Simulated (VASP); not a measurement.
# SiC in VASP: single point with r2SCAN+rVV10

Aim: the single point of SiC with r2SCAN+rVV10.

Everything below comes from runs of VASP 6.6.1. Logs are shortened: lines on timing, memory, paths and dates and some standing lists are left out, and cuts for length are marked.

## 1. The cell of the first run

The cell holds a slab with vacuum, 2 atoms: a = 3.046 Å, b = 3.046 Å, c = 22.600 Å, α = 90.00°, β = 90.00°, γ = 120.00°.

## 2. Single point, r2SCAN+rVV10

POSCAR reads:

```
SiC
1.0
    3.0455690309      0.0000000000      0.0000000000
   -1.5227845155      2.6375401498      0.0000000000
    0.0000000000      0.0000000000     22.6000000000
Si C
1 1
Direct
    0.3333333333      0.6666666667      0.3375126697
    0.6666666667      0.3333333333      0.3373327609
```

INCAR.step1 reads:

```
SYSTEM = SiC
PREC = Accurate
ENCUT = 580
ISMEAR = 0
SIGMA = 0.04
LREAL = .FALSE.
LASPH = .TRUE.
NELM = 120
LDIPOL = .TRUE.
IDIPOL = 3
DIPOL = 0.5 0.5 0.337
NBANDS = 11
GGA = PE
ALGO = Normal
EDIFF = 1E-5
LWAVE = .TRUE.
LCHARG = .FALSE.
GGA_COMPAT = .FALSE.
NELMDL = -8
```

INCAR.step2 reads:

```
SYSTEM = SiC
PREC = Accurate
ENCUT = 580
EDIFF = 1E-6
ISMEAR = 0
SIGMA = 0.04
LREAL = .FALSE.
LASPH = .TRUE.
NELM = 120
ALGO = Normal
ISIF = 2
LWAVE = .FALSE.
LCHARG = .FALSE.
LDIPOL = .TRUE.
IDIPOL = 3
DIPOL = 0.5 0.5 0.337
METAGGA = R2SCAN
LMIXTAU = .TRUE.
LUSE_VDW = .TRUE.
IVDW_NL = 2
BPARAM = 11.95
CPARAM = 0.0093
NBANDS = 11
ISTART = 1
GGA_COMPAT = .FALSE.
```

KPOINTS reads:

```
Automatic mesh
0
G
  12 12 1
  0 0 0
```

Potentials or basis: VASP PAW PBE potentials, release 64 (Si, C).

Run with:

```
> cat potpaw_PBE.64/Si/POTCAR potpaw_PBE.64/C/POTCAR > POTCAR
> cp INCAR.step1 INCAR
> mpirun -np 1 vasp_std > vasp.out
> cp INCAR.step2 INCAR
> mpirun -np 1 vasp_std > vasp.out
```

OUTCAR:

```text
SYSTEM = SiC
   PREC = Accurate
   ENCUT = 580
   EDIFF = 1E-6
   ISMEAR = 0
   LREAL = .FALSE.
   LASPH = .TRUE.
   NELM = 120
   ISIF = 2
   METAGGA = R2SCAN
   IVDW_NL = 2
   BPARAM = 11.95
   ISTART = 1

 ion  position               nearest neighbor table
   1  0.333  0.667  0.338-   2 1.76   2 1.76   2 1.76
   2  0.667  0.333  0.337-   1 1.76   1 1.76   1 1.76

  LATTYP: Found a hexagonal cell.
 ALAT       =     3.0455690309
 C/A-ratio  =     7.4206165648

  Lattice vectors:

 A1 = (   3.0455690309,   0.0000000000,   0.0000000000)
 A2 = (  -1.5227845155,   2.6375401498,   0.0000000000)
 A3 = (   0.0000000000,   0.0000000000,  22.6000000000)

Analysis of symmetry for initial positions (statically):
=====================================================================
 Subroutine PRICEL returns:
 Original cell was already a primitive cell.

 Routine SETGRP: Setting up the symmetry group for a
 hexagonal supercell.

 Subroutine GETGRP returns: Found  6 space group operations
 (whereof  6 operations were pure point group operations)
 out of a pool of 24 trial point group operations.

The static configuration has the point symmetry C_3v.

Analysis of symmetry for dynamics (positions and initial velocities):
=====================================================================
 Subroutine PRICEL returns:
 Original cell was already a primitive cell.

 Routine SETGRP: Setting up the symmetry group for a
 hexagonal supercell.

 Subroutine GETGRP returns: Found  6 space group operations
 (whereof  6 operations were pure point group operations)
 out of a pool of 24 trial point group operations.

The dynamic configuration has the point symmetry C_3v.

 Subroutine INISYM returns: Found  6 space group operations
 (whereof  6 operations are pure point group operations),
 and found     1 'primitive' translations

----------------------------------------------------------------------------------------

                                     Primitive cell

  volume of cell :     181.5415

  direct lattice vectors                    reciprocal lattice vectors
     3.045569031  0.000000000  0.000000000     0.328345866  0.189570574  0.000000000
    -1.522784515  2.637540150  0.000000000     0.000000000  0.379141148  0.000000000
     0.000000000  0.000000000 22.600000000     0.000000000  0.000000000  0.044247788

  length of vectors
     3.045569031  3.045569031 22.600000000     0.379141148  0.379141148  0.044247788

  position of ions in fractional coordinates (direct lattice)
     0.333333333  0.666666667  0.337512670
     0.666666667  0.333333333  0.337332761

  ion indices of the primitive-cell ions
   primitive index   ion index
                 1           1
                 2           2

----------------------------------------------------------------------------------------

 KPOINTS: Automatic mesh

Automatic generation of k-mesh.
 Grid dimensions read from file:
 generate k-points for:   12   12    1

 Generating k-lattice:

  Cartesian coordinates                     Fractional coordinates (reciprocal lattice)
     0.027362155  0.015797548  0.000000000     0.083333333  0.000000000  0.000000000
     0.000000000  0.031595096  0.000000000     0.000000000  0.083333333  0.000000000
     0.000000000  0.000000000  0.044247788     0.000000000  0.000000000  1.000000000

  Length of vectors
     0.031595096  0.031595096  0.044247788

  Shift w.r.t. Gamma in fractional coordinates (k-lattice)
     0.000000000  0.000000000  0.000000000

 Subroutine IBZKPT returns following result:
 ===========================================

 Found     19 irreducible k-points:

 Following reciprocal coordinates:
            Coordinates               Weight
  0.000000  0.000000  0.000000      1.000000
  0.083333 -0.000000  0.000000      6.000000
  0.166667 -0.000000  0.000000      6.000000
  0.250000  0.000000  0.000000      6.000000
  0.333333 -0.000000  0.000000      6.000000
  0.416667  0.000000  0.000000      6.000000
[... 11 lines left out ...]
  0.333333  0.250000  0.000000     12.000000
  0.333333  0.333333  0.000000      2.000000
   k-points           NKPTS =     19   k-points in BZ     NKDIM =     19   number of bands    NBANDS=     11
   number of dos      NEDOS =    301   number of ions     NIONS =      2
   total plane-waves  NPLWV = 103680
   dimension x,y,z NGX =    24 NGY =   24 NGZ =  180
   dimension x,y,z NGXF=    48 NGYF=   48 NGZF=  360
   ions per type =               1   1
   NGX,Y,Z   is equivalent  to a cutoff of  13.10, 13.10, 13.24 a.u.
   NGXF,Y,Z  is equivalent  to a cutoff of  26.20, 26.20, 26.48 a.u.
 SYSTEM =  SiC
   PREC   = accura    normal or accurate (medium, high low for compatibility)
   ISTART =      1    job   : 0-new  1-cont  2-samecut
   ICHARG =      0    charge: 1-file 2-atom 10-const
   ISPIN  =      1    spin polarized calculation?
   LNONCOLLINEAR =      F non collinear calculations
   LSORBIT =      F    spin-orbit coupling
   LASPH  =      T    aspherical Exc in radial PAW
   ENCUT  =  580.0 eV  42.63 Ry    6.53 a.u.   5.98  5.98 44.38*2*pi/ulx,y,z
   NELM   =    120;   NELMIN=  2; NELMDL=  0     # of ELM steps
   EDIFF  = 0.1E-05   stopping-criterion for ELM
   LREAL  =      F    real-space projection
   EDIFFG = 0.1E-04   stopping-criterion for IOM
   NSW    =      0    number of steps for IOM
   IBRION =     -1    ionic relax: 0-MD 1-quasi-New 2-CG
   NFREE  =      0    steps in history (QN), initial steepest desc. (CG)
   ISIF   =      2    stress and relaxation
   ISYM   =      2    0-nonsym 1-usesym 2-fastsym
   POTIM  = 0.5000    time-step for ionic-motion
   TEBEG  =    0.0;   TEEND  =   0.0 temperature during run
   PSTRESS=    0.0 pullay stress
   NELECT =       8.0000    total number of electrons
   NUPDOWN=      -1.0000    fix difference up-down
   EMIN   =  10.00;   EMAX   =-10.00  energy-range for DOS
   EFERMI =   0.00;   METHOD = LEGACY
   ISMEAR =     0;   SIGMA  =   0.04  broadening in eV -4-tet -1-fermi 0-gaus
   EFERMI_NEDOS =   21; number of points for ismear=-14 and -15
   IALGO  =     38    algorithm
   IMIX   =      4    mixing-type and parameters
     AMIX     =   0.40;   BMIX     =  1.00
     AMIX_MAG =   1.60;   BMIX_MAG =  1.00
  volume/ion in A,a.u.               =      90.77       612.55
  Fermi-wavevector in a.u.,A,eV,Ry     =   0.578246  1.092727  4.549363  0.334369
  Thomas-Fermi vector in A             =   1.621475
   LORBIT       =      0    0 simple, 1 ext, 2 COOP (PROOUT), +10 PAW based schemes
   METAGGA = R2SCAN    functional components
   LHFCALC =     F    Hartree Fock is set to
   AEXX    =    0.0000 exact exchange contribution
   IVDW_NL    =     2    kernel type
   BPARAM     =11.9500
   IVDW    =     0    specifies the selected vdW correction
   LEPSILON=     F    determine dielectric tensor
   LRPA    =     F    only Hartree local field effects (RPA)
 non-spin polarized calculation
 Gauss-broadening in eV      SIGMA  =   0.04
  energy-cutoff  :      580.00
  volume of cell :      181.54
 maximum number of plane-waves:      5820
 NGX is ok and might be reduce to    24
   NGX = 11   NGY = 11   NGZ = 89

 number of electron       7.9999999 magnetization

 dipolmoment           0.000000      0.000000     -0.001005 electrons x Angstroem

 Free energy of the ion-electron system (eV)
  ---------------------------------------------------
  ext. energy  EPLUGINS =         0.00000000
  ---------------------------------------------------
  free energy    TOTEN  =       -17.91250247 eV

  energy without entropy =      -17.91250247  energy(sigma->0) =      -17.91250247

 E-fermi :  -3.4990     XC(G=0):  -1.9231

 val. band max:       -3.6861033318   @ k =   0.3333   0.3333   0.0000
 cond. band min:      -0.7624852158   @ k =   0.5000   0.0000   0.0000
 fundamental gap:      2.9236181160
 Fermi energy:        -3.4989754065

 k-point     1 :       0.0000    0.0000    0.0000
  band No.  band energies     occupation
      1     -18.3218      2.00000
      2      -7.7818      2.00000
      3      -5.0075      2.00000
      4      -5.0074      2.00000
      5      -0.2155      0.00000
      6       1.4379      0.00000
      7       1.6012      0.00000
      8       2.3877      0.00000
      9       2.3953      0.00000
     10       3.6983      0.00000
     11       4.0024      0.00000

 k-point     2 :       0.0833   -0.0000    0.0000
  band No.  band energies     occupation
      1     -18.1987      2.00000
      2      -7.6507      2.00000
      3      -5.5224      2.00000
      4      -5.1509      2.00000
      5      -0.0287      0.00000
      6       1.5777      0.00000
      7       1.7528      0.00000
      8       2.5348      0.00000
      9       2.5494      0.00000
     10       3.8447      0.00000
     11       4.1120      0.00000

 k-point     3 :       0.1667   -0.0000    0.0000
  band No.  band energies     occupation
      1     -17.8337      2.00000
      2      -7.2617      2.00000
      3      -6.7790      2.00000
      4      -5.5074      2.00000
      5       0.4332      0.00000
      6       1.9790      0.00000
      7       2.1997      0.00000
      8       2.9109      0.00000
      9       2.9320      0.00000
     10       3.6510      0.00000
     11       4.2890      0.00000
[... 197 lines left out ...]
 k-point    18 :       0.3333    0.2500    0.0000
  band No.  band energies     occupation
      1     -14.8144      2.00000
      2     -11.1991      2.00000
      3      -9.1172      2.00000
      4      -3.9697      2.00000
      5      -0.4952      0.00000
      6       3.9125      0.00000
      7       4.2119      0.00000
      8       5.5112      0.00000
      9       7.0513      0.00000
     10       7.1462      0.00000
     11       7.3614      0.00000

 k-point    19 :       0.3333    0.3333    0.0000
  band No.  band energies     occupation
      1     -14.5821      2.00000
      2     -11.1380      2.00000
      3      -9.6719      2.00000
      4      -3.6861      2.00000
      5      -0.6693      0.00000
      6       3.7512      0.00000
      7       4.4332      0.00000
      8       6.0288      0.00000
      9       7.6385      0.00000
     10       8.5299      0.00000
     11       8.5413      0.00000

------------------------ aborting loop because EDIFF is reached ----------------------------------------

 vacuum level on the upper side and lower side of the slab       (xc-potential included)        -0.081         0.002

  FORCE on cell =-STRESS in cart. coord.  units (eV):
  Direction    XX          YY          ZZ          XY          YZ          ZX
  --------------------------------------------------------------------------------------
  -------------------------------------------------------------------------------------
  Total        1.2864524      1.2864524     -0.0222666     -0.0000000      0.0000000      0.0000000
  in kB       11.3534623     11.3534623     -0.1965115     -0.0000000      0.0000000      0.0000000
  external PRESSURE =       7.5034710 kB  Pullay stress =       0.0000000 kB

 VOLUME and BASIS-vectors are now :
 -----------------------------------------------------------------------------
  energy-cutoff  :      580.00
  volume of cell :      181.54
      direct lattice vectors                 reciprocal lattice vectors
     3.045569031  0.000000000  0.000000000     0.328345866  0.189570574  0.000000000
    -1.522784515  2.637540150  0.000000000     0.000000000  0.379141148  0.000000000
     0.000000000  0.000000000 22.600000000     0.000000000  0.000000000  0.044247788

 POSITION                                       TOTAL-FORCE (eV/Angst)
 -----------------------------------------------------------------------------------
     -0.00000      1.75836      7.62779         0.000000     -0.000000     -0.024632
      1.52278      0.87918      7.62372        -0.000000      0.000000      0.024632
 -----------------------------------------------------------------------------------
    total drift:                                0.000001     -0.000000      0.000002

  FREE ENERGIE OF THE ION-ELECTRON SYSTEM (eV)
  ---------------------------------------------------
  free  energy   TOTEN  =       -17.9125024725 eV

  energy  without entropy=      -17.9125024725  energy(sigma->0) =      -17.91250247

 vacuum level on the upper side and lower side of the slab         1.426         1.470
```

Wall time 3.5 min (1 thread of AMD EPYC 9R45 (Zen 5), shared host); peak memory 0.68 GiB.

What came out:

```yaml
Free_energy: -17.9125 eV
Largest_force: 0.025 eV/Å
Band_gap_on_the_k_mesh: 2.92 eV (least direct gap 3.02 eV)
```

Forces in eV/Å, atoms in the order of the input:
```
Si   0.000  0.000 -0.025
C    0.000  0.000  0.025
```

Levels at points of the mesh, in eV from the valence-band top:
```tsv
k point	band 2	band 3	band 4	band 5	band 6	band 7
(0.00, 0.00, 0.00)	-4.10	-1.32	-1.32	3.47	5.12	5.29
(0.50, 0.00, 0.00)	-8.22	-2.94	-0.75	2.92	4.61	8.75
```

Caveat: the PAW data sets were made with another functional, which shifts forces and pressure a little.
